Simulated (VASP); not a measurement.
# GdVH3 (Pm-3m) in VASP: further runs, part 2 of 2

VASP 6.6.1. Earlier steps stand in the parts before.

### 4 Single point, PBE, collinear spin, ferrimagnetic start

INCAR

```
  ALGO = Normal
  EDIFF = 1E-6
  ENCUT = 520
  GGA = PE
  ISIF = 2
  ISMEAR = 1
  ISPIN = 2
  LASPH = True
  LCHARG = False
  LMAXMIX = 6
  LORBIT = 11
  LREAL = False
  LWAVE = False
  MAGMOM = 0.4 0 0 0 -6.9
  NBANDS = 29
  NELM = 150
  PREC = Accurate
  SIGMA = 0.0479
```

KPOINTS

```
k-points
0
Gamma
  5 5 5
```

POSCAR

```
GdVH3
1.0
    3.6600660210      0.0000000000      0.0000000000
    0.0000000000      3.6600660210      0.0000000000
    0.0000000000      0.0000000000      3.6600660210
V H Gd
1 3 1
Direct
    0.0000000000      0.0000000000      0.0000000000
    0.5000000000      0.0000000000      0.0000000000
    0.0000000000      0.5000000000      0.0000000000
    0.0000000000      0.0000000000      0.5000000000
    0.5000000000      0.5000000000      0.5000000000
```

Potentials or basis: VASP PAW PBE potentials, release 64 (V_sv, H, Gd).

Launch:

```
> cat potpaw_PBE.64/V_sv/POTCAR potpaw_PBE.64/H/POTCAR potpaw_PBE.64/Gd/POTCAR > POTCAR
> mpirun -np 1 vasp_std > vasp.out
```

OUTCAR:

```text
EDIFF = 1E-6
   ENCUT = 520
   GGA = PE
   ISIF = 2
   ISMEAR = 1
   ISPIN = 2
   LASPH = True
   LORBIT = 11
   LREAL = False
   NELM = 150
   PREC = Accurate

 ion  position               nearest neighbor table
   1  0.000  0.000  0.000-   2 1.83   3 1.83   4 1.83   4 1.83   3 1.83   2 1.83   5 3.17   5 3.17
                             5 3.17   5 3.17   5 3.17   5 3.17   5 3.17   5 3.17
   2  0.500  0.000  0.000-   1 1.83   1 1.83
   3  0.000  0.500  0.000-   1 1.83   1 1.83
   4  0.000  0.000  0.500-   1 1.83   1 1.83
   5  0.500  0.500  0.500-   1 3.17   1 3.17   1 3.17   1 3.17   1 3.17   1 3.17   1 3.17   1 3.17
[... 862 lines left out ...]
 -----------------------------------------------------------------------------------
      0.00000      0.00000      0.00000         0.000000      0.000000      0.000000
      1.83003      0.00000      0.00000         0.000000      0.000000      0.000000
      0.00000      1.83003      0.00000         0.000000      0.000000      0.000000
      0.00000      0.00000      1.83003         0.000000      0.000000      0.000000
      1.83003      1.83003      1.83003         0.000000      0.000000      0.000000
 -----------------------------------------------------------------------------------
    total drift:                               -0.000000      0.000000      0.000000

  FREE ENERGIE OF THE ION-ELECTRON SYSTEM (eV)
  ---------------------------------------------------
  free  energy   TOTEN  =       -32.3392633529 eV

  energy  without entropy=      -32.3392553338  energy(sigma->0) =      -32.33926068

 total charge

# of ion       s       p       d       f       tot
--------------------------------------------------
    1        2.212   6.167   3.267   0.000  11.646
    2        0.545   0.016   0.000   0.000   0.561
    3        0.545   0.016   0.000   0.000   0.561
    4        0.545   0.016   0.000   0.000   0.561
    5        2.035   5.620   0.565   7.019  15.238
--------------------------------------------------
tot          5.883  11.834   3.831   7.019  28.568

 magnetization (x)

# of ion       s       p       d       f       tot
--------------------------------------------------
    1        0.005   0.000   0.511   0.000   0.516
    2        0.004  -0.001   0.000   0.000   0.004
    3        0.004  -0.001   0.000   0.000   0.004
    4        0.004  -0.001   0.000   0.000   0.004
    5        0.002   0.077  -0.135  -6.774  -6.830
--------------------------------------------------
tot          0.020   0.076   0.376  -6.774  -6.302
```

OSZICAR:

```text
N       E                     dE             d eps       ncg     rms          rms(c)
DAV:   1     0.213129666131E+03    0.21313E+03   -0.13529E+04  1778   0.514E+03
DAV:   2    -0.429260310348E+01   -0.21742E+03   -0.19799E+03  1720   0.620E+02
[... 16 lines left out ...]
DAV:  19    -0.323392979924E+02    0.13478E-03   -0.27727E-04  1761   0.516E-01    0.252E-01
DAV:  20    -0.323392835814E+02    0.14411E-04   -0.66730E-05  2035   0.116E-01    0.138E-01
DAV:  21    -0.323392731243E+02    0.10457E-04   -0.13186E-05  1760   0.111E-01    0.940E-02
DAV:  22    -0.323392635067E+02    0.96176E-05   -0.29302E-05  1540   0.182E-01    0.517E-02
DAV:  23    -0.323392628962E+02    0.61056E-06   -0.15776E-05  2085   0.796E-02    0.504E-02
DAV:  24    -0.323392633529E+02   -0.45667E-06   -0.40238E-06  1490   0.158E-02
   1 F= -.32339263E+02 E0= -.32339261E+02  d E =-.801906E-05  mag=    -6.6284
```

stdout:

```text
POSCAR found type information on POSCAR V H Gd
 POSCAR found :  3 types and       5 ions
 scaLAPACK will be used
 LDA part: xc-table for (Slater+PW92), standard interpolation
 POSCAR, INCAR and KPOINTS ok, starting setup
 FFT: planning ... GRIDC
 FFT: planning ... GRID_SOFT
 FFT: planning ... GRID
 WAVECAR not read
 entering main loop
```

Wall time 76 s (1 thread of Intel Xeon Platinum 8259CL at 2.50GHz (Skylake/Cascade Lake), shared host); peak memory 0.2 GiB.

What came out:

```
Free energy                                           : -32.3393 eV
Pressure                                              : 0.0 GPa
Net moment                                            : -6.63 μB per cell
Site moments                                          : V +0.52; H +0.00; Gd -6.83 μB
Valence electrons inside the program's atomic spheres : V 11.65; H 0.56; Gd 15.24
```

Levels at points of the mesh, in eV from the Fermi level:
Spin up:
```csv
k point,band 12,band 13,band 14,band 15,band 16,band 17
"(0.00, 0.00, 0.00)",0.26,0.26,0.26,0.91,0.91,0.91
```
Spin down:
| k point | band 18 | band 19 | band 20 | band 21 | band 22 | band 23 |
| --- | --- | --- | --- | --- | --- | --- |
| (0.00, 0.00, 0.00) | -4.29 | 0.64 | 0.64 | 0.64 | 1.94 | 1.94 |

Caveat: spin-orbit coupling is left out, which moves the levels of the heavy elements; without U or exact exchange the f levels are misplaced, which can close gaps and shift moments and volumes. The state reached can hang on the start; a lower one may exist.

### 5 Relaxation of cell and atoms, PBE, collinear spin, ferrimagnetic start

INCAR

```
  ALGO = Normal
  EDIFF = 1E-7
  EDIFFG = -0.01
  ENCUT = 600
  GGA = PE
  IBRION = 2
  ISIF = 3
  ISMEAR = 1
  ISPIN = 2
  LASPH = T
  LCHARG = F
  LMAXMIX = 6
  LORBIT = 11
  LREAL = F
  LWAVE = F
  MAGMOM = 0.4 0 0 0 -6.9
  NELM = 150
  NSW = 60
  PREC = Accurate
  SIGMA = 0.0479
```

KPOINTS is that of step 4.

Changes to POSCAR since step 4:

```diff
@@ -2,5 +2,5 @@
 1.0
-    3.6600660210      0.0000000000      0.0000000000
-    0.0000000000      3.6600660210      0.0000000000
-    0.0000000000      0.0000000000      3.6600660210
+    3.6615011500      0.0000000000      0.0000000000
+    0.0000000000      3.6615011500      0.0000000000
+    0.0000000000      0.0000000000      3.6615011500
 V H Gd
```

Potentials or basis: VASP PAW PBE potentials, release 64 (V_sv, H, Gd).

Launch:

```
> cat potpaw_PBE.64/V_sv/POTCAR potpaw_PBE.64/H/POTCAR potpaw_PBE.64/Gd/POTCAR > POTCAR
> mpirun -np 1 vasp_std > vasp.out
```

OUTCAR:

```text
EDIFF = 1E-7
   EDIFFG = -0.01
   ENCUT = 600
   GGA = PE
   IBRION = 2
   ISIF = 3
   ISMEAR = 1
   ISPIN = 2
   LASPH = T
   LORBIT = 11
   LREAL = F
   NELM = 150
   NSW = 60
   PREC = Accurate

 ion  position               nearest neighbor table
   1  0.000  0.000  0.000-   2 1.83   3 1.83   4 1.83   4 1.83   3 1.83   2 1.83   5 3.17   5 3.17
                             5 3.17   5 3.17   5 3.17   5 3.17   5 3.17   5 3.17
   2  0.500  0.000  0.000-   1 1.83   1 1.83
   3  0.000  0.500  0.000-   1 1.83   1 1.83
   4  0.000  0.000  0.500-   1 1.83   1 1.83
   5  0.500  0.500  0.500-   1 3.17   1 3.17   1 3.17   1 3.17   1 3.17   1 3.17   1 3.17   1 3.17

  LATTYP: Found a simple cubic cell.
 ALAT       =     3.6615011500

  Lattice vectors:

 A1 = (   3.6615011500,   0.0000000000,   0.0000000000)
 A2 = (   0.0000000000,   3.6615011500,   0.0000000000)
 A3 = (   0.0000000000,   0.0000000000,   3.6615011500)

Analysis of symmetry for initial positions (statically):
=====================================================================
 Subroutine PRICEL returns:
 Original cell was already a primitive cell.

 Routine SETGRP: Setting up the symmetry group for a
 simple cubic supercell.

 Subroutine GETGRP returns: Found 48 space group operations
 (whereof 48 operations were pure point group operations)
 out of a pool of 48 trial point group operations.

The static configuration has the point symmetry O_h .

Analysis of symmetry for dynamics (positions and initial velocities):
=====================================================================
 Subroutine PRICEL returns:
 Original cell was already a primitive cell.

 Routine SETGRP: Setting up the symmetry group for a
 simple cubic supercell.

 Subroutine GETGRP returns: Found 48 space group operations
 (whereof 48 operations were pure point group operations)
 out of a pool of 48 trial point group operations.

The dynamic configuration has the point symmetry O_h .

Analysis of structural, dynamic, and magnetic symmetry:
=====================================================================
 Subroutine PRICEL returns:
 Original cell was already a primitive cell.

 Routine SETGRP: Setting up the symmetry group for a
 simple cubic supercell.

 Subroutine GETGRP returns: Found 48 space group operations
 (whereof 48 operations were pure point group operations)
 out of a pool of 48 trial point group operations.

The overall configuration has the point symmetry O_h .

 Subroutine INISYM returns: Found 48 space group operations
 (whereof 48 operations are pure point group operations),
 and found     1 'primitive' translations

----------------------------------------------------------------------------------------

                                     Primitive cell

  volume of cell :      49.0882

[... 77 lines left out ...]
   ENCUT  =  600.0 eV  44.10 Ry    6.64 a.u.   7.31  7.31  7.31*2*pi/ulx,y,z
   NELM   =    150;   NELMIN=  2; NELMDL= -5     # of ELM steps
   EDIFF  = 0.1E-06   stopping-criterion for ELM
   LREAL  =      F    real-space projection
   EDIFFG = -.1E-01   stopping-criterion for IOM
   NSW    =     60    number of steps for IOM
   IBRION =      2    ionic relax: 0-MD 1-quasi-New 2-CG
   NFREE  =      1    steps in history (QN), initial steepest desc. (CG)
   ISIF   =      3    stress and relaxation
   ISYM   =      2    0-nonsym 1-usesym 2-fastsym
   POTIM  = 0.5000    time-step for ionic-motion
   TEBEG  =    0.0;   TEEND  =   0.0 temperature during run
   PSTRESS=    0.0 pullay stress
   NELECT =      34.0000    total number of electrons
   NUPDOWN=      -1.0000    fix difference up-down
   EMIN   =  10.00;   EMAX   =-10.00  energy-range for DOS
   EFERMI =   0.00;   METHOD = LEGACY
   ISMEAR =     1;   SIGMA  =   0.05  broadening in eV -4-tet -1-fermi 0-gaus
   EFERMI_NEDOS =   21; number of points for ismear=-14 and -15
   IALGO  =     38    algorithm
   IMIX   =      4    mixing-type and parameters
     AMIX     =   0.40;   BMIX     =  1.00
     AMIX_MAG =   1.60;   BMIX_MAG =  1.00
  volume/ion in A,a.u.               =       9.82        66.25
  Fermi-wavevector in a.u.,A,eV,Ry     =   1.448467  2.737206 28.545797  2.098057
  Thomas-Fermi vector in A             =   2.566305
   LORBIT       =     11    0 simple, 1 ext, 2 COOP (PROOUT), +10 PAW based schemes
   GGA     = PE    functional components
   LHFCALC =     F    Hartree Fock is set to
   AEXX    =    0.0000 exact exchange contribution
   IVDW    =     0    specifies the selected vdW correction
   LEPSILON=     F    determine dielectric tensor
   LRPA    =     F    only Hartree local field effects (RPA)
 conjugate gradient relaxation of ions
 spin polarized calculation
 Methfessel and Paxton  Order N= 1 SIGMA  =   0.05
  energy-cutoff  :      600.00
  volume of cell :       49.09
 maximum number of plane-waves:      1651
 NGX is ok and might be reduce to    30
   NGX = 15   NGY = 15   NGZ = 15

 number of electron      34.0000015 magnetization      -6.6291238

 Free energy of the ion-electron system (eV)
  ---------------------------------------------------
  ext. energy  EPLUGINS =         0.00000000
  ---------------------------------------------------
  free energy    TOTEN  =       -32.34316307 eV

  energy without entropy =      -32.34315226  energy(sigma->0) =      -32.34315947

 E-fermi :   5.4969     XC(G=0): -11.4215

 val. band max:        5.4916644041   @ k =   0.4000   0.0000   0.0000
 cond. band min:       5.5691864284   @ k =   0.2000   0.0000   0.0000
 fundamental gap:      0.0775220243
 Fermi energy:         5.4968932802

 spin component 1

 k-point     1 :       0.0000    0.0000    0.0000
  band No.  band energies     occupation
      1     -58.4401      1.00000
      2     -36.1920      1.00000
      3     -32.3367      1.00000
      4     -32.3367      1.00000
      5     -32.3367      1.00000
      6     -14.3735      1.00000
[... 259 lines left out ...]
     23       6.5878      0.00000
     24       9.6059      0.00000
 Fermi energy:         5.4968932802

 spin component 2

 k-point     1 :       0.0000    0.0000    0.0000
  band No.  band energies     occupation
      1     -57.9503      1.00000
      2     -39.3369      1.00000
      3     -31.8520      1.00000
      4     -31.8520      1.00000
      5     -31.8520      1.00000
      6     -16.6237      1.00000
[... 259 lines left out ...]
     23       6.7864      0.00000
     24       9.4093      0.00000

------------------------ aborting loop because EDIFF is reached ----------------------------------------

  FORCE on cell =-STRESS in cart. coord.  units (eV):
  Direction    XX          YY          ZZ          XY          YZ          ZX
  --------------------------------------------------------------------------------------
  -------------------------------------------------------------------------------------
  Total       -0.0229650     -0.0229650     -0.0229650      0.0000000      0.0000000     -0.0000000
  in kB       -0.7495483     -0.7495483     -0.7495483      0.0000000      0.0000000     -0.0000000
  external PRESSURE =      -0.7495483 kB  Pullay stress =       0.0000000 kB

 VOLUME and BASIS-vectors are now :
 -----------------------------------------------------------------------------
  energy-cutoff  :      600.00
  volume of cell :       49.09
      direct lattice vectors                 reciprocal lattice vectors
     3.661501150  0.000000000  0.000000000     0.273112027  0.000000000  0.000000000
     0.000000000  3.661501150  0.000000000     0.000000000  0.273112027  0.000000000
     0.000000000  0.000000000  3.661501150     0.000000000  0.000000000  0.273112027

 POSITION                                       TOTAL-FORCE (eV/Angst)
 -----------------------------------------------------------------------------------
      0.00000      0.00000      0.00000         0.000000      0.000000      0.000000
      1.83075      0.00000      0.00000         0.000000      0.000000      0.000000
      0.00000      1.83075      0.00000         0.000000      0.000000      0.000000
      0.00000      0.00000      1.83075         0.000000      0.000000      0.000000
      1.83075      1.83075      1.83075         0.000000      0.000000      0.000000
 -----------------------------------------------------------------------------------
    total drift:                                0.000000      0.000000      0.000000

  FREE ENERGIE OF THE ION-ELECTRON SYSTEM (eV)
  ---------------------------------------------------
  free  energy   TOTEN  =       -32.3431630656 eV

  energy  without entropy=      -32.3431522649  energy(sigma->0) =      -32.34315947

 reached required accuracy - stopping structural energy minimisation

 total charge

# of ion       s       p       d       f       tot
--------------------------------------------------
    1        2.212   6.167   3.266   0.000  11.644
    2        0.545   0.016   0.000   0.000   0.561
    3        0.545   0.016   0.000   0.000   0.561
    4        0.545   0.016   0.000   0.000   0.561
    5        2.035   5.619   0.565   7.019  15.237
--------------------------------------------------
tot          5.881  11.834   3.830   7.019  28.564

 magnetization (x)

# of ion       s       p       d       f       tot
--------------------------------------------------
    1        0.005   0.000   0.511   0.000   0.517
    2        0.004  -0.001   0.000   0.000   0.004
    3        0.004  -0.001   0.000   0.000   0.004
    4        0.004  -0.001   0.000   0.000   0.004
    5        0.002   0.077  -0.135  -6.775  -6.831
--------------------------------------------------
tot          0.020   0.076   0.376  -6.775  -6.302
```

Wall time 88 s (1 thread of Intel Xeon Platinum 8259CL at 2.50GHz (Skylake/Cascade Lake), shared host); peak memory 0.21 GiB.

What came out:

- Free energy: -32.3432 eV
- Pressure after relaxing: -0.1 GPa
- Net moment: -6.63 μB per cell
- Site moments: V +0.52; H +0.00; Gd -6.83 μB
- Valence electrons inside the program's atomic spheres: V 11.64; H 0.56; Gd 15.24

Final structure:
```
V H Gd
1.0
     3.66150    0.00000    0.00000
     0.00000    3.66150    0.00000
     0.00000    0.00000    3.66150
V H Gd
1 3 1
Direct
  0.00000 0.00000 0.00000
  0.50000 0.00000 0.00000
  0.00000 0.50000 0.00000
  0.00000 0.00000 0.50000
  0.50000 0.50000 0.50000
```

Levels at points of the mesh, in eV from the Fermi level:
Spin up:
```csv
k point,band 12,band 13,band 14,band 15,band 16,band 17
"(0.00, 0.00, 0.00)",0.26,0.26,0.26,0.91,0.91,0.91
```
Spin down:
```csv
k point,band 17,band 18,band 19,band 20,band 21,band 22,band 23,band 24
"(0.00, 0.00, 0.00)",-4.33,-4.30,0.64,0.64,0.64,1.94,1.94,5.01
```

Caveat: the relaxation stopped at its first step, so nothing moved; spin-orbit coupling is left out, which moves the levels of the heavy elements; without U or exact exchange the f levels are misplaced, which can close gaps and shift moments and volumes.
